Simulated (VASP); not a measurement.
# Al2O3 (P-3m1) in VASP: settings compared, part 2 of 2

VASP 6.6.1. The steps go on from the part before.

## Step 3: Single point, LDA

This run uses another cell than the first one, of 11.18 Å³/atom.

INCAR

```
ALGO = Normal
EDIFF = 1E-6
ENCUT = 520
GGA = CA
ISIF = 2
ISMEAR = 0
LASPH = T
LCHARG = F
LREAL = F
LWAVE = F
NBANDS = 20
NELM = 80
PREC = Accurate
SIGMA = 0.01
```

KPOINTS

```
k-points
0
Gamma
  12 12 4
```

POSCAR

```
Al2O3
1.0
    2.9628338728     -0.0000002834      0.0000000000
   -1.4814166909      2.5658895428      0.0000000000
    0.0000000000      0.0000000000      7.3505036041
Al O
2 3
Direct
    0.0000000000      0.0000000000      0.2743180650
    0.0000000000      0.0000000000      0.7256819350
    0.3333333333      0.6666666667      0.1950869154
    0.6666666667      0.3333333333      0.8049130846
    0.0000000000      0.0000000000      0.5000000000
```

Potentials or basis: VASP PAW LDA potentials, release 64 (Al, O).

Command:

```sh
$ cat potpaw_LDA.64/Al/POTCAR potpaw_LDA.64/O/POTCAR > POTCAR
$ mpirun -np 1 vasp_std > vasp.out
```

OUTCAR:

```text
EDIFF = 1E-6
   ENCUT = 520
   GGA = CA
   ISIF = 2
   ISMEAR = 0
   LASPH = T
   LREAL = F
   NELM = 80
   PREC = Accurate

 ion  position               nearest neighbor table
   1  0.000  0.000  0.274-   5 1.66   3 1.81   3 1.81   3 1.81   2 3.32
   2  0.000  0.000  0.726-   5 1.66   4 1.81   4 1.81   4 1.81   1 3.32
   3  0.333  0.667  0.195-   1 1.81   1 1.81   1 1.81
   4  0.667  0.333  0.805-   2 1.81   2 1.81   2 1.81
   5  0.000  0.000  0.500-   1 1.66   2 1.66

  LATTYP: Found a hexagonal cell.
 ALAT       =     2.9628338728
 C/A-ratio  =     2.4809030542

  Lattice vectors:

 A1 = (   2.9628338728,  -0.0000002834,   0.0000000000)
 A2 = (  -1.4814166909,   2.5658895428,   0.0000000000)
 A3 = (   0.0000000000,   0.0000000000,   7.3505036041)

Analysis of symmetry for initial positions (statically):
=====================================================================
 Subroutine PRICEL returns:
 Original cell was already a primitive cell.

 Routine SETGRP: Setting up the symmetry group for a
 hexagonal supercell.

 Subroutine GETGRP returns: Found 12 space group operations
 (whereof 12 operations were pure point group operations)
 out of a pool of 24 trial point group operations.

The static configuration has the point symmetry D_3d.

Analysis of symmetry for dynamics (positions and initial velocities):
=====================================================================
 Subroutine PRICEL returns:
 Original cell was already a primitive cell.

 Routine SETGRP: Setting up the symmetry group for a
 hexagonal supercell.

 Subroutine GETGRP returns: Found 12 space group operations
 (whereof 12 operations were pure point group operations)
 out of a pool of 24 trial point group operations.

The dynamic configuration has the point symmetry D_3d.

[... 122 lines left out ...]
   IMIX   =      4    mixing-type and parameters
     AMIX     =   0.40;   BMIX     =  1.00
     AMIX_MAG =   1.60;   BMIX_MAG =  1.00
  volume/ion in A,a.u.               =      11.18        75.42
  Fermi-wavevector in a.u.,A,eV,Ry     =   1.235164  2.334121 20.757443  1.525629
  Thomas-Fermi vector in A             =   2.369824
   LORBIT       =      0    0 simple, 1 ext, 2 COOP (PROOUT), +10 PAW based schemes
   GGA     = CA    functional components
   LHFCALC =     F    Hartree Fock is set to
   AEXX    =    0.0000 exact exchange contribution
   IVDW    =     0    specifies the selected vdW correction
   LEPSILON=     F    determine dielectric tensor
   LRPA    =     F    only Hartree local field effects (RPA)
 non-spin polarized calculation
 Gauss-broadening in eV      SIGMA  =   0.01
  energy-cutoff  :      520.00
  volume of cell :       55.88
 maximum number of plane-waves:      1539
 NGX is ok and might be reduce to    24

 number of electron      24.0000003 magnetization

 Free energy of the ion-electron system (eV)
  ---------------------------------------------------
  ext. energy  EPLUGINS =         0.00000000
  ---------------------------------------------------
  free energy    TOTEN  =       -39.75045385 eV

  energy without entropy =      -39.75045385  energy(sigma->0) =      -39.75045385

 E-fermi :   4.2871     XC(G=0): -10.5626

 val. band max:        4.1403467865   @ k =   0.0000   0.0000   0.0000
 cond. band min:       6.6305454106   @ k =   0.0000   0.0000   0.0000
 fundamental gap:      2.4901986241
 Fermi energy:         4.2871439624

 k-point     1 :       0.0000    0.0000    0.0000
  band No.  band energies     occupation
      1     -15.5558      2.00000
      2     -15.2982      2.00000
      3     -12.5938      2.00000
      4      -1.8978      2.00000
      5      -0.7275      2.00000
      6       0.2538      2.00000
[... 541 lines left out ...]
     19      16.9572      0.00000
     20      16.9797      0.00000

 [... further k-points ...]

------------------------ aborting loop because EDIFF is reached ----------------------------------------

  FORCE on cell =-STRESS in cart. coord.  units (eV):
  Direction    XX          YY          ZZ          XY          YZ          ZX
  --------------------------------------------------------------------------------------
  -------------------------------------------------------------------------------------
  Total        0.2355964      0.2355964      0.5550671      0.0000000     -0.0000000      0.0000000
  in kB        6.7548686      6.7548686     15.9145285      0.0000000     -0.0000000      0.0000000
  external PRESSURE =       9.8080886 kB  Pullay stress =       0.0000000 kB

 VOLUME and BASIS-vectors are now :
 -----------------------------------------------------------------------------
  energy-cutoff  :      520.00
  volume of cell :       55.88
      direct lattice vectors                 reciprocal lattice vectors
     2.962833873 -0.000000283  0.000000000     0.337514723  0.194864173  0.000000000
    -1.481416691  2.565889543  0.000000000     0.000000037  0.389728411  0.000000000
     0.000000000  0.000000000  7.350503604     0.000000000  0.000000000  0.136045100

 POSITION                                       TOTAL-FORCE (eV/Angst)
 -----------------------------------------------------------------------------------
      0.00000      0.00000      2.01638         0.000000     -0.000000     -0.137777
      0.00000      0.00000      5.33413        -0.000000      0.000000      0.137777
      0.00000      1.71059      1.43399         0.000000      0.000000     -0.036578
      1.48142      0.85530      5.91652        -0.000000     -0.000000      0.036578
      0.00000      0.00000      3.67525        -0.000000     -0.000000      0.000000
 -----------------------------------------------------------------------------------
    total drift:                                0.000000     -0.000000      0.000000

  FREE ENERGIE OF THE ION-ELECTRON SYSTEM (eV)
  ---------------------------------------------------
  free  energy   TOTEN  =       -39.7504538488 eV

  energy  without entropy=      -39.7504538488  energy(sigma->0) =      -39.75045385
```

stdout:

```text
POSCAR found type information on POSCAR AlO
 POSCAR found :  2 types and       5 ions
 scaLAPACK will be used
 LDA part: xc-table for (Slater(with rela. corr.)+CA(PZ))
 , standard interpolation
 POSCAR, INCAR and KPOINTS ok, starting setup
 FFT: planning ... GRIDC
 FFT: planning ... GRID_SOFT
 FFT: planning ... GRID
 WAVECAR not read
 entering main loop
```

Run time: 99 s. Hardware: 1 thread of Oxide Virtual Turin-like, shared host; peak memory 0.16 GiB.

What came out:

| Property | Result |
| --- | --- |
| Free energy | -39.7505 eV |
| Pressure | 1.0 GPa |
| Largest force | 0.138 eV/Å |
| Band gap on the k mesh | 2.49 eV |

Forces in eV/Å, atoms in the order of the input:
```
Al   0.000  0.000 -0.138
Al   0.000  0.000  0.138
O    0.000  0.000 -0.037
O    0.000  0.000  0.037
O    0.000  0.000  0.000
```

Levels at points of the mesh, in eV from the valence-band top:
```tsv
k point	band 10	band 11	band 12	band 13	band 14	band 15
(0.00, 0.00, 0.00)	-2.39	0.00	0.00	2.49	4.61	7.49
(0.50, 0.00, 0.00)	-3.25	-1.93	-0.54	4.41	6.25	8.24
(0.00, 0.00, 0.50)	-3.34	0.00	0.00	3.44	3.66	8.25
(0.50, 0.00, 0.50)	-3.56	-1.83	-0.53	4.99	5.46	8.31
```

## Step 4: Single point, PBEsol

This run uses another cell than the first one, of 12.42 Å³/atom.

INCAR

```
PREC = Accurate
ENCUT = 520
EDIFF = 1E-7
ISMEAR = 0
SIGMA = 0.01
LREAL = False
LASPH = True
NELM = 60
ALGO = Normal
ISIF = 2
LWAVE = False
LCHARG = False
GGA = PS
NBANDS = 20
```

KPOINTS

```
Automatic mesh
0
Gamma
  12 12 4
```

POSCAR

```
Al2O3
1.0
    2.9885642507     -0.0000002859      0.0000000000
   -1.4942818777      2.5881727049      0.0000000000
    0.0000000000      0.0000000000      8.0307224266
Al O
2 3
Direct
    0.0000000000      0.0000000000      0.2918905289
    0.0000000000      0.0000000000      0.7081094711
    0.3333333333      0.6666666667      0.2178689850
    0.6666666667      0.3333333333      0.7821310150
    0.0000000000      0.0000000000      0.5000000000
```

Potentials or basis: VASP PAW PBE potentials, release 64 (Al, O).

Command:

```sh
$ cat potpaw_PBE.64/Al/POTCAR potpaw_PBE.64/O/POTCAR > POTCAR
$ mpirun -np 1 vasp_std > vasp.out
```

Wall time 1.7 min (1 thread of Oxide Virtual Turin-like, shared host); peak memory 0.17 GiB.

It converged, with:

```
Free energy            : -37.7480 eV
Pressure               : 0.3 GPa
Largest force          : 0.092 eV/Å
Band gap on the k mesh : 2.40 eV
```

Forces on the atoms (eV/Å):
```
Al   0.000  0.000 -0.092
Al   0.000  0.000  0.092
O    0.000  0.000  0.001
O    0.000  0.000 -0.001
O    0.000  0.000  0.000
```

Stress tensor (GPa, compression positive):
```
0.08 0.00 0.00
0.00 0.08 0.00
0.00 0.00 0.61
```

Levels at points of the mesh, in eV from the valence-band top:
```
           k point  band 10  band 11  band 12  band 13  band 14  band 15
(0.00, 0.00, 0.00)    -2.59     0.00     0.00     2.40     4.19     7.02
(0.50, 0.00, 0.00)    -3.25    -1.83    -0.51     4.61     6.08     8.34
(0.00, 0.00, 0.50)    -3.03     0.00     0.00     3.20     3.31     7.98
(0.50, 0.00, 0.50)    -3.36    -1.79    -0.51     4.87     5.73     8.18
```

Caveat: the PAW data sets were made with another functional, which shifts forces and pressure a little.

## Step 5: Relaxation of cell and atoms, PBEsol+D3(BJ)

This run uses another cell than the first one, of 11.95 Å³/atom.

INCAR

```
  PREC = Accurate
  ENCUT = 600
  EDIFF = 1E-6
  ISMEAR = 0
  SIGMA = 0.01
  LREAL = False
  LASPH = True
  NELM = 60
  ALGO = Normal
  ISIF = 3
  LWAVE = False
  LCHARG = False
  GGA = PS
  IVDW = 12
  IBRION = 2
  NSW = 60
  EDIFFG = -0.005
```

KPOINTS is that of step 4.

POSCAR

```
Al2O3
1.0
    3.0174830000      0.0000000000      0.0000000000
   -1.5087410000      2.6132170000      0.0000000000
    0.0000000000      0.0000000000      7.5746360000
Al O
2 3
Direct
    0.0000000000      0.0000000000      0.2779510000
    0.0000000000      0.0000000000      0.7220490000
    0.3333333333      0.6666666667      0.1994540000
    0.6666666667      0.3333333333      0.8005460000
    0.0000000000      0.0000000000      0.5000000000
```

Command:

```sh
$ cat potpaw_PBE.64/Al/POTCAR potpaw_PBE.64/O/POTCAR > POTCAR
$ mpirun -np 1 vasp_std > vasp.out
```

Wall time 13 min (1 thread of Oxide Virtual Turin-like, shared host); peak memory 0.2 GiB.

Results (log left out):

```
Free energy                           : -38.4769 eV
Relaxed volume                        : 11.15 Å³/atom
Relaxed cell                          : a = 2.975 Å, b = 2.975 Å, c = 7.275 Å, α = 90.00°, β = 90.00°, γ = 120.00°
Space group after relaxing (to 0.1 Å) : P-3m1 (No. 164)
Energy gained by relaxing             : 9.9 meV/atom
Ionic steps                           : 18
Pressure after relaxing               : 0.0 GPa
Band gap on the k mesh                : 2.38 eV
Dispersion energy per atom            : -0.148 eV
```

Step by step:
```csv
step,energy change (eV),largest force (eV/Å),pressure (GPa),volume (Å³)
1,0.0000,0.1908,-5.57,59.73
2,-0.0076,0.4062,5.41,56.21
3,-0.0358,0.1669,-0.07,57.82
4,-0.0348,0.3552,-0.17,57.61
5,-0.0374,0.1440,-0.14,57.73
6,-0.0388,0.0625,-0.06,57.60
7,-0.0390,0.0788,-0.04,57.53
8,-0.0399,0.0744,-0.08,57.44
9,-0.0426,0.0594,-0.19,57.16
10,-0.0466,0.0342,-0.46,56.62
11,-0.0478,0.1053,-0.77,55.53
12,-0.0486,0.0703,-0.60,56.01
13,-0.0484,0.0562,0.95,55.42
14,-0.0492,0.0317,0.09,55.74
15,-0.0492,0.0647,0.00,55.74
16,-0.0493,0.0048,0.07,55.74
17,-0.0493,0.0006,-0.06,55.78
18,-0.0493,0.0016,-0.01,55.76
```

Final structure:
```cif
data_structure
_symmetry_space_group_name_H-M 'P 1'
_symmetry_Int_Tables_number 1
_cell_length_a 2.9751
_cell_length_b 2.9751
_cell_length_c 7.2748
_cell_angle_alpha 90.000
_cell_angle_beta 90.000
_cell_angle_gamma 120.000
_cell_volume 55.76
loop_
_atom_site_label
_atom_site_type_symbol
_atom_site_fract_x
_atom_site_fract_y
_atom_site_fract_z
_atom_site_occupancy
Al1 Al 0.00000 0.00000 0.27041 1
Al2 Al 0.00000 0.00000 0.72959 1
O1 O 0.33333 0.66667 0.18870 1
O2 O 0.66667 0.33333 0.81130 1
O3 O 0.00000 0.00000 0.50000 1
```

Levels at points of the mesh, in eV from the valence-band top:
| k point | band 8 | band 9 | band 10 | band 11 | band 12 | band 13 | band 14 | band 15 | band 16 |
| --- | --- | --- | --- | --- | --- | --- | --- | --- | --- |
| (0.00, 0.00, 0.00) | -3.83 | -3.83 | -2.32 | 0.00 | 0.00 | 2.38 | 4.56 | 7.49 | 10.63 |
| (0.50, 0.00, 0.00) | -4.41 | -3.70 | -3.22 | -1.93 | -0.53 | 4.36 | 6.24 | 8.25 | 9.20 |
| (0.00, 0.00, 0.50) | -3.82 | -3.69 | -3.36 | 0.00 | 0.00 | 3.38 | 3.59 | 8.19 | 9.10 |
| (0.50, 0.00, 0.50) | -4.45 | -3.57 | -3.55 | -1.82 | -0.52 | 4.98 | 5.41 | 8.26 | 8.76 |

Caveat: the PAW data sets were made with another functional, which shifts forces and pressure a little. A k mesh can miss the band edges.

## Step 6: The runs side by side

```csv
task,level,potentials or basis,cell,cutoff (eV),gap on the mesh (eV),pressure (GPa),largest force (eV/Å)
single point,PBEsol+D3(BJ),"VASP PAW PBE potentials, release 64 (Al, O)","a = 2.976, b = 2.976, c = 7.314 Å, angles 90.0, 90.0, 120.0°, 5 atoms, atomic positions A",520,2.41,0.3,0.10
single point,LDA,"VASP PAW LDA potentials, release 64 (Al, O)","a = 2.963, b = 2.963, c = 7.351 Å, angles 90.0, 90.0, 120.0°, 5 atoms, atomic positions B",520,2.49,1.0,0.14
single point,PBEsol,"VASP PAW PBE potentials, release 64 (Al, O)","a = 2.989, b = 2.989, c = 8.031 Å, angles 90.0, 90.0, 120.0°, 5 atoms, atomic positions C",520,2.40,0.3,0.09
relaxation of cell and atoms,PBEsol+D3(BJ),"VASP PAW PBE potentials, release 64 (Al, O)","relaxed from a = 3.017, b = 3.017, c = 7.575 Å, angles 90.0, 90.0, 120.0°, 5 atoms, atomic positions D",600,2.38,0.0,-
```

Alike in all rows: no spin polarisation; k mesh 12 × 12 × 4; smearing gaussian 0.01 eV.

Caveats: the PAW data sets were made with another functional, which shifts forces and pressure a little (at least some runs).

Absolute energies hang on the potentials; compare differences alone.
